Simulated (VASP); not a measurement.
# FeO in VASP: a series of runs

The runs below take FeO through single point, with PBE.

All numbers are computed with VASP 6.6.1; they aren't measurements. Logs are shortened: lines on timing, memory, paths and dates and some standing lists are left out, and cuts for length are marked.

## Step 1: The cell of the first run

The cell holds a wire with vacuum, 10 atoms: a = 13.300 Å, b = 13.600 Å, c = 3.717 Å, α = 90.00°, β = 90.00°, γ = 90.00°.

## Step 2: Single point, PBE, collinear spin, ferromagnetic start

The input, INCAR:

```
SYSTEM = FeO
PREC = Accurate
ENCUT = 520
EDIFF = 1E-6
ISMEAR = 0
SIGMA = 0.05
LREAL = .False.
LASPH = .True.
NELM = 150
ALGO = Normal
ISIF = 2
LWAVE = .False.
LCHARG = .False.
ISPIN = 2
MAGMOM = 3.79 3.79 3.79 3.79 3.79 0.35 0.35 0.35 0.35 0.35
LORBIT = 11
LMAXMIX = 4
GGA = PE
NBANDS = 50
```

The input, KPOINTS:

```
regular mesh
0
Gamma
  1 1 8
  0 0 0
```

The input, POSCAR:

```
FeO
1.0
   13.3000000000      0.0000000000      0.0000000000
    0.0000000000     13.6000000000      0.0000000000
    0.0000000000      0.0000000000      3.7172795727
Fe O
5 5
Direct
    0.5000000000      0.5000000000      0.0000000000
    0.5000000000      0.3462512854      0.5000000000
    0.5000000000      0.6537487146      0.5000000000
    0.3427822622      0.5000000000      0.5000000000
    0.6572177378      0.5000000000      0.5000000000
    0.3341933070      0.5000000000      0.0000000000
    0.6658066930      0.5000000000      0.0000000000
    0.5000000000      0.5000000000      0.5000000000
    0.5000000000      0.3378563573      0.0000000000
    0.5000000000      0.6621436427      0.0000000000
```

Potentials or basis: VASP PAW PBE potentials, release 64 (Fe, O).

The run is started by

```sh
cat potpaw_PBE.64/Fe/POTCAR potpaw_PBE.64/O/POTCAR > POTCAR
mpirun -np 1 vasp_std > vasp.out
```

OUTCAR:

```text
SYSTEM = FeO
   PREC = Accurate
   ENCUT = 520
   EDIFF = 1E-6
   ISMEAR = 0
   LREAL = .False.
   LASPH = .True.
   NELM = 150
   ISIF = 2
   ISPIN = 2
   LORBIT = 11
   GGA = PE

 ion  position               nearest neighbor table
   1  0.500  0.500  0.000-   8 1.86   8 1.86  10 2.21   9 2.21   6 2.21   7 2.21   2 2.80   2 2.80
                             3 2.80   3 2.80   4 2.80   4 2.80   5 2.80   5 2.80
   2  0.500  0.346  0.500-   9 1.86   9 1.86   8 2.09   1 2.80   1 2.80   4 2.96   5 2.96
   3  0.500  0.654  0.500-  10 1.86  10 1.86   8 2.09   1 2.80   1 2.80   4 2.96   5 2.96
   4  0.343  0.500  0.500-   6 1.86   6 1.86   8 2.09   1 2.80   1 2.80   2 2.96   3 2.96
   5  0.657  0.500  0.500-   7 1.86   7 1.86   8 2.09   1 2.80   1 2.80   2 2.96   3 2.96
   6  0.334  0.500  0.000-   4 1.86   4 1.86   1 2.21
   7  0.666  0.500  0.000-   5 1.86   5 1.86   1 2.21
   8  0.500  0.500  0.500-   1 1.86   1 1.86   3 2.09   2 2.09   5 2.09   4 2.09
   9  0.500  0.338  0.000-   2 1.86   2 1.86   1 2.21
  10  0.500  0.662  0.000-   3 1.86   3 1.86   1 2.21

  LATTYP: Found a simple orthorhombic cell.
 ALAT       =     3.7172795727
 B/A-ratio  =     3.5778853164
 C/A-ratio  =     3.6585894964

  Lattice vectors:

 A1 = (   0.0000000000,   0.0000000000,   3.7172795727)
 A2 = (  13.3000000000,   0.0000000000,   0.0000000000)
 A3 = (   0.0000000000,  13.6000000000,   0.0000000000)

Analysis of symmetry for initial positions (statically):
=====================================================================
 Subroutine PRICEL returns:
 Original cell was already a primitive cell.

 Routine SETGRP: Setting up the symmetry group for a
 simple orthorhombic supercell.

 Subroutine GETGRP returns: Found  8 space group operations
 (whereof  8 operations were pure point group operations)
 out of a pool of  8 trial point group operations.

The static configuration has the point symmetry D_2h.

Analysis of symmetry for dynamics (positions and initial velocities):
=====================================================================
 Subroutine PRICEL returns:
 Original cell was already a primitive cell.

 Routine SETGRP: Setting up the symmetry group for a
 simple orthorhombic supercell.

 Subroutine GETGRP returns: Found  8 space group operations
 (whereof  8 operations were pure point group operations)
 out of a pool of  8 trial point group operations.

The dynamic configuration has the point symmetry D_2h.

Analysis of structural, dynamic, and magnetic symmetry:
=====================================================================
 Subroutine PRICEL returns:
 Original cell was already a primitive cell.

 Routine SETGRP: Setting up the symmetry group for a
 simple orthorhombic supercell.

 Subroutine GETGRP returns: Found  8 space group operations
 (whereof  8 operations were pure point group operations)
 out of a pool of  8 trial point group operations.

The overall configuration has the point symmetry D_2h.

 Subroutine INISYM returns: Found  8 space group operations
 (whereof  8 operations are pure point group operations),
 and found     1 'primitive' translations

----------------------------------------------------------------------------------------

                                     Primitive cell

  volume of cell :     672.3815

  direct lattice vectors                    reciprocal lattice vectors
    13.300000000  0.000000000  0.000000000     0.075187970  0.000000000  0.000000000
     0.000000000 13.600000000  0.000000000     0.000000000  0.073529412  0.000000000
     0.000000000  0.000000000  3.717279573     0.000000000  0.000000000  0.269013934

  length of vectors
    13.300000000 13.600000000  3.717279573     0.075187970  0.073529412  0.269013934

  position of ions in fractional coordinates (direct lattice)
     0.500000000  0.500000000  0.000000000
     0.500000000  0.346251285  0.500000000
     0.500000000  0.653748715  0.500000000
     0.342782262  0.500000000  0.500000000
     0.657217738  0.500000000  0.500000000
     0.334193307  0.500000000  0.000000000
[... 61 lines left out ...]
      2     -21.6970      1.00000
      3     -21.5888      1.00000
      4     -21.5887      1.00000
      5     -21.5056      1.00000
      6     -10.6078      1.00000
[... 39 lines left out ...]
     46      -1.3669      0.00000
     47      -0.5058      0.00000
[... 158 lines left out ...]
      6     -12.1808      1.00000
[... 39 lines left out ...]
     46       0.2276      0.00000
     47       1.8318      0.00000
 Fermi energy:        -2.8673698642

 spin component 2

 k-point     1 :       0.0000    0.0000    0.0000
  band No.  band energies     occupation
      1     -23.7034      1.00000
      2     -21.1225      1.00000
      3     -21.0254      1.00000
      4     -21.0252      1.00000
      5     -20.9304      1.00000
      6      -9.7100      1.00000
[... 39 lines left out ...]
     46      -0.0824      0.00000
     47       0.3892      0.00000
[... 158 lines left out ...]
      6     -11.2264      1.00000
[... 39 lines left out ...]
     46       0.6149      0.00000
     47       2.6026      0.00000
 [bands above 47 left out]

------------------------ aborting loop because EDIFF is reached ----------------------------------------

  FORCE on cell =-STRESS in cart. coord.  units (eV):
  Direction    XX          YY          ZZ          XY          YZ          ZX
  --------------------------------------------------------------------------------------
  -------------------------------------------------------------------------------------
  Total       -0.0166938     -0.0177595      1.5953711      0.0000000      0.0000000      0.0000000
  in kB       -0.0397787     -0.0423181      3.8015134      0.0000000      0.0000000      0.0000000
  external PRESSURE =       1.2398055 kB  Pullay stress =       0.0000000 kB

 VOLUME and BASIS-vectors are now :
 -----------------------------------------------------------------------------
  energy-cutoff  :      520.00
  volume of cell :      672.38
      direct lattice vectors                 reciprocal lattice vectors
    13.300000000  0.000000000  0.000000000     0.075187970  0.000000000  0.000000000
     0.000000000 13.600000000  0.000000000     0.000000000  0.073529412  0.000000000
     0.000000000  0.000000000  3.717279573     0.000000000  0.000000000  0.269013934

 POSITION                                       TOTAL-FORCE (eV/Angst)
 -----------------------------------------------------------------------------------
      6.65000      6.80000      0.00000         0.000000      0.000000      0.000000
      6.65000      4.70902      1.85864         0.000000      0.001371     -0.000000
      6.65000      8.89098      1.85864         0.000000     -0.001371      0.000000
      4.55900      6.80000      1.85864         0.001480      0.000000     -0.000000
      8.74100      6.80000      1.85864        -0.001480     -0.000000      0.000000
      4.44477      6.80000      0.00000        -0.024018      0.000000      0.000000
      8.85523      6.80000      0.00000         0.024018      0.000000      0.000000
      6.65000      6.80000      1.85864         0.000000      0.000000      0.000000
      6.65000      4.59485      0.00000         0.000000     -0.023658      0.000000
      6.65000      9.00515      0.00000         0.000000      0.023658      0.000000
 -----------------------------------------------------------------------------------
    total drift:                                0.000000     -0.000000      0.000000

  FREE ENERGIE OF THE ION-ELECTRON SYSTEM (eV)
  ---------------------------------------------------
  free  energy   TOTEN  =       -71.1957124097 eV

  energy  without entropy=      -71.1908370583  energy(sigma->0) =      -71.19327473

 total charge

# of ion       s       p       d       tot
------------------------------------------
    1        0.361   0.515   6.134   7.010
    2        0.389   0.411   6.077   6.877
    3        0.389   0.411   6.077   6.877
    4        0.389   0.411   6.077   6.877
    5        0.389   0.411   6.077   6.877
    6        1.558   3.421   0.000   4.979
    7        1.558   3.421   0.000   4.979
    8        1.569   3.524   0.000   5.093
    9        1.558   3.421   0.000   4.979
   10        1.558   3.421   0.000   4.979
--------------------------------------------------
tot          9.715  19.367  30.443  59.526

 magnetization (x)

# of ion       s       p       d       tot
------------------------------------------
    1        0.025   0.012   3.358   3.395
    2        0.057   0.024   3.361   3.441
    3        0.057   0.024   3.361   3.441
    4        0.057   0.024   3.361   3.441
    5        0.057   0.024   3.361   3.441
    6        0.008   0.272   0.000   0.280
    7        0.008   0.272   0.000   0.280
    8        0.036   0.324   0.000   0.360
    9        0.008   0.272   0.000   0.280
   10        0.008   0.272   0.000   0.280
--------------------------------------------------
tot          0.320   1.520  16.801  18.642
```

Run time: 13 min. Hardware: 1 thread of AMD EPYC 9R45 (Zen 5), shared host; peak memory 0.95 GiB.

Results:

```
Free energy                                           : -71.1957 eV
Largest force                                         : 0.024 eV/Å
Net moment                                            : 19.43 μB per cell
Site moments                                          : Fe +3.40, +3.44; O +0.28, +0.36 μB
Valence electrons inside the program's atomic spheres : Fe 7.01, 6.88; O 4.98, 5.09
```

Forces on the atoms (eV/Å):
```
Fe   0.000  0.000  0.000
Fe   0.000  0.001  0.000
Fe   0.000 -0.001  0.000
Fe   0.001  0.000  0.000
Fe  -0.001  0.000  0.000
O   -0.024  0.000  0.000
O    0.024  0.000  0.000
O    0.000  0.000  0.000
O    0.000 -0.024  0.000
O    0.000  0.024  0.000
```

Caveat: semilocal functionals often make such compounds metallic where correlation or magnetic order opens a gap, which also shifts bond lengths; only a ferromagnetic start was run, and an antiferromagnetic order may lie lower in energy.

## Step 3: Single point, PBE, collinear spin, ferromagnetic start

The input, INCAR:

```
SYSTEM = FeO
PREC = Accurate
ENCUT = 520
EDIFF = 1E-6
ISMEAR = 0
SIGMA = 0.05
LREAL = .FALSE.
LASPH = .TRUE.
NELM = 150
ALGO = Normal
ISIF = 2
LWAVE = .FALSE.
LCHARG = .FALSE.
ISPIN = 2
MAGMOM = 3.79 0.5
LORBIT = 11
LMAXMIX = 4
GGA = PE
NBANDS = 18
```

The input, KPOINTS:

```
regular mesh
0
G
  1 1 17
  0 0 0
```

The input, POSCAR:

```
FeO
1.0
    9.0000000000      0.0000000000      0.0000000000
    0.0000000000      9.3000000000      0.0000000000
    0.0000000000      0.0000000000      3.5467345222
Fe O
1 1
Direct
    0.5000000000      0.5000000000      0.0000000000
    0.5000000000      0.5000000000      0.5000000000
```

Potentials or basis: VASP PAW PBE potentials, release 64 (Fe, O).

The run is started by

```sh
cat potpaw_PBE.64/Fe/POTCAR potpaw_PBE.64/O/POTCAR > POTCAR
mpirun -np 1 vasp_std > vasp.out
```

It took 3.1 min on 1 thread of Intel Xeon Platinum 8559C (Emerald Rapids), shared host; peak memory 0.49 GiB.

The run converged. Its results:

```
Free energy                                           : -13.5002 eV
Net moment                                            : 4.00 μB per cell
Site moments                                          : Fe +3.39; O +0.22 μB
Valence electrons inside the program's atomic spheres : Fe 6.96; O 5.02
```

Levels at points of the mesh, in eV from the Fermi level:
Spin up:
```
           k point  band 6  band 7  band 8  band 9  band 10  band 11  band 12  band 13
(0.00, 0.00, 0.00)   -3.17   -2.99   -2.74   -2.06     2.22     3.99     4.04     4.51
```
Spin down:
| k point | band 2 | band 3 | band 4 | band 5 | band 6 | band 7 | band 8 | band 9 |
| --- | --- | --- | --- | --- | --- | --- | --- | --- |
| (0.00, 0.00, 0.00) | -3.55 | -2.63 | -2.63 | -0.10 | -0.02 | 0.45 | 0.45 | 1.10 |

Caveat: semilocal functionals often make such compounds metallic where correlation or magnetic order opens a gap, which also shifts bond lengths; only a ferromagnetic start was run, and an antiferromagnetic order may lie lower in energy.

## Step 4: Single point, PBE, collinear spin, ferromagnetic start

The input, INCAR:

```
ALGO = Normal
EDIFF = 1E-7
ENCUT = 520
GGA = PE
ISIF = 2
ISMEAR = 0
ISPIN = 2
LASPH = T
LCHARG = F
LMAXMIX = 4
LORBIT = 11
LREAL = F
LWAVE = F
MAGMOM = 3.79 0.5
NBANDS = 18
NELM = 150
PREC = Accurate
SIGMA = 0.05
```

The input, KPOINTS:

```
k-points
0
Gamma
  1 1 17
```

The input, POSCAR:

```
FeO
1.0
    9.0000000000      0.0000000000      0.0000000000
    0.0000000000      9.3000000000      0.0000000000
    0.0000000000      0.0000000000      3.5479281277
Fe O
1 1
Direct
    0.5000000000      0.5000000000     -0.0174989664
    0.5000000000      0.5000000000      0.4824989664
```

The run is started by

```sh
cat potpaw_PBE.64/Fe/POTCAR potpaw_PBE.64/O/POTCAR > POTCAR
mpirun -np 1 vasp_std > vasp.out
```

Run time: 3 min. Hardware: 1 thread of Intel Xeon Platinum 8559C (Emerald Rapids), shared host; peak memory 0.48 GiB.

It converged, with:

* Free energy: -13.5004 eV
* Net moment: 4.00 μB per cell
* Site moments: Fe +3.39; O +0.22 μB
* Valence electrons inside the program's atomic spheres: Fe 6.96; O 5.02

Levels at points of the mesh, in eV from the Fermi level:
Spin up:
| k point | band 6 | band 7 | band 8 | band 9 | band 10 | band 11 | band 12 | band 13 |
| --- | --- | --- | --- | --- | --- | --- | --- | --- |
| (0.00, 0.00, 0.00) | -3.17 | -2.99 | -2.74 | -2.06 | 2.21 | 3.98 | 4.04 | 4.52 |
Spin down:
| k point | band 1 | band 2 | band 3 | band 4 | band 5 | band 6 | band 7 | band 8 | band 9 | band 10 |
| --- | --- | --- | --- | --- | --- | --- | --- | --- | --- | --- |
| (0.00, 0.00, 0.00) | -18.02 | -3.55 | -2.63 | -2.62 | -0.10 | -0.02 | 0.45 | 0.45 | 1.10 | 3.20 |

Caveat: semilocal functionals often make such compounds metallic where correlation or magnetic order opens a gap, which also shifts bond lengths; only a ferromagnetic start was run, and an antiferromagnetic order may lie lower in energy.

## Step 5: Single point, PBE, collinear spin, ferromagnetic start

The input, INCAR:

```
SYSTEM = FeO
PREC     = Accurate       ! precision mode
ENCUT    = 520            ! plane-wave cutoff, eV
EDIFF    = 1E-6           ! SCF threshold, eV
ISMEAR   = 0              ! smearing method
SIGMA    = 0.05           ! smearing width, eV
LREAL    = .False.        ! projectors in reciprocal space
LASPH    = .True.         ! aspherical terms in the spheres
NELM     = 150            ! most SCF steps
ALGO     = Normal         ! electronic algorithm
ISIF     = 2              ! what is computed and relaxed
LWAVE    = .False.        ! write WAVECAR
LCHARG   = .False.        ! write CHGCAR
ISPIN    = 2              ! spin polarisation
MAGMOM   = 3.79 0.5       ! initial moments
LORBIT   = 11             ! projections on sites
LMAXMIX  = 4              ! l up to which the mixer works
GGA      = PE             ! functional
NBANDS   = 18             ! bands
```

The input, KPOINTS:

```
Automatic mesh
0
Gamma
  1 1 17
  0 0 0
```

The input, POSCAR:

```
FeO
1.0
    9.0000000000      0.0000000000      0.0000000000
    0.0000000000      9.3000000000      0.0000000000
    0.0000000000      0.0000000000      3.8779423922
Fe O
1 1
Direct
    0.5000000000      0.5000000000      0.0000000000
    0.5000000000      0.5000000000      0.5000000000
```

The run is started by

```sh
cat potpaw_PBE.64/Fe/POTCAR potpaw_PBE.64/O/POTCAR > POTCAR
mpirun -np 1 vasp_std > vasp.out
```

Wall time 2.7 min (1 thread of Intel Xeon Platinum 8559C (Emerald Rapids), shared host); peak memory 0.51 GiB.

Results (log left out):

* Free energy: -13.0160 eV
* Net moment: 4.00 μB per cell
* Site moments: Fe +3.42; O +0.22 μB
* Valence electrons inside the program's atomic spheres: Fe 6.62; O 4.91

Levels at points of the mesh, in eV from the Fermi level:
Spin up:
```
           k point  band 7  band 8  band 9  band 10  band 11  band 12
(0.00, 0.00, 0.00)   -2.41   -2.41   -2.04     1.56     4.01     4.07
```
Spin down:
```tsv
k point	band 3	band 4	band 5	band 6	band 7	band 8
(0.00, 0.00, 0.00)	-1.86	-1.86	-0.17	0.12	0.41	0.42
```

Caveat: semilocal functionals often make such compounds metallic where correlation or magnetic order opens a gap, which also shifts bond lengths; only a ferromagnetic start was run, and an antiferromagnetic order may lie lower in energy.

## Step 6: Single point, PBE, collinear spin, ferromagnetic start

The input, INCAR:

```
PREC     = Accurate       # precision mode
ENCUT    = 520            # plane-wave cutoff, eV
EDIFF    = 1E-7           # SCF threshold, eV
ISMEAR   = 0              # smearing method
SIGMA    = 0.05           # smearing width, eV
LREAL    = False          # projectors in reciprocal space
LASPH    = True           # aspherical terms in the spheres
NELM     = 150            # most SCF steps
ALGO     = Normal         # electronic algorithm
ISIF     = 2              # what is computed and relaxed
LWAVE    = False          # write WAVECAR
LCHARG   = False          # write CHGCAR
ISPIN    = 2              # spin polarisation
MAGMOM   = 3.79 0.5       # initial moments
LORBIT   = 11             # projections on sites
LMAXMIX  = 4              # l up to which the mixer works
GGA      = PE             # functional
NBANDS   = 18             # bands
```

The input, KPOINTS:

```
Automatic mesh
0
Gamma
  1 1 19
```

The input, POSCAR:

```
FeO
1.0
    9.9000000000      0.0000000000      0.0000000000
    0.0000000000      9.3000000000      0.0000000000
    0.0000000000      0.0000000000      3.5454836051
Fe O
1 1
Direct
    0.4999718559      0.5000000000      0.0000000000
    0.5000281441      0.5000000000      0.5000000000
```

Potentials or basis: VASP PAW PBE potentials, release 64 (Fe, O).

The run is started by

```sh
cat potpaw_PBE.64/Fe/POTCAR potpaw_PBE.64/O/POTCAR > POTCAR
mpirun -np 1 vasp_std > vasp.out
```

It took 3.7 min on 1 thread of Intel Xeon Platinum 8559C (Emerald Rapids), shared host; peak memory 0.54 GiB.

The run converged. Its results:

| Item | Value |
| --- | --- |
| Free energy | -13.4997 eV |
| Net moment | 4.00 μB per cell |
| Site moments | Fe +3.39; O +0.22 μB |
| Valence electrons inside the program's atomic spheres | Fe 6.96; O 5.02 |

Levels at points of the mesh, in eV from the Fermi level:
Spin up:
```tsv
k point	band 5	band 6	band 7	band 8	band 9	band 10	band 11	band 12	band 13	band 14
(0.00, 0.00, 0.00)	-3.18	-3.17	-2.99	-2.74	-2.06	2.24	3.90	4.00	4.45	4.83
```
Spin down:
```
           k point  band 1  band 2  band 3  band 4  band 5  band 6  band 7  band 8  band 9  band 10
(0.00, 0.00, 0.00)  -18.03   -3.55   -2.63   -2.63   -0.10   -0.02    0.44    0.46    1.10     3.24
```

Caveat: semilocal functionals often make such compounds metallic where correlation or magnetic order opens a gap, which also shifts bond lengths; only a ferromagnetic start was run, and an antiferromagnetic order may lie lower in energy.

## Step 7: Overview

| cell | k mesh | moment (μB) |
| --- | --- | --- |
| a = 13.300, b = 13.600, c = 3.717 Å, 10 atoms | 1 × 1 × 8 | 19.43 |
| a = 9.000, b = 9.300, c = 3.547 Å, 2 atoms | 1 × 1 × 17 | 4.00 |
| a = 9.000, b = 9.300, c = 3.548 Å, 2 atoms | 1 × 1 × 17 | 4.00 |
| a = 9.000, b = 9.300, c = 3.878 Å, 2 atoms | 1 × 1 × 17 | 4.00 |
| a = 9.900, b = 9.300, c = 3.545 Å, 2 atoms | 1 × 1 × 19 | 4.00 |

Alike in all rows: task single point; level PBE; potentials or basis VASP PAW PBE potentials, release 64 (Fe, O); spin collinear, ferromagnetic start; cutoff (eV) 520; smearing gaussian 0.05 eV.

Caveats: semilocal functionals often make such compounds metallic where correlation or magnetic order opens a gap, which also shifts bond lengths; only a ferromagnetic start was run, and an antiferromagnetic order may lie lower in energy.

Total energies depend on the potentials used, so only differences within one code and one set of settings carry meaning.
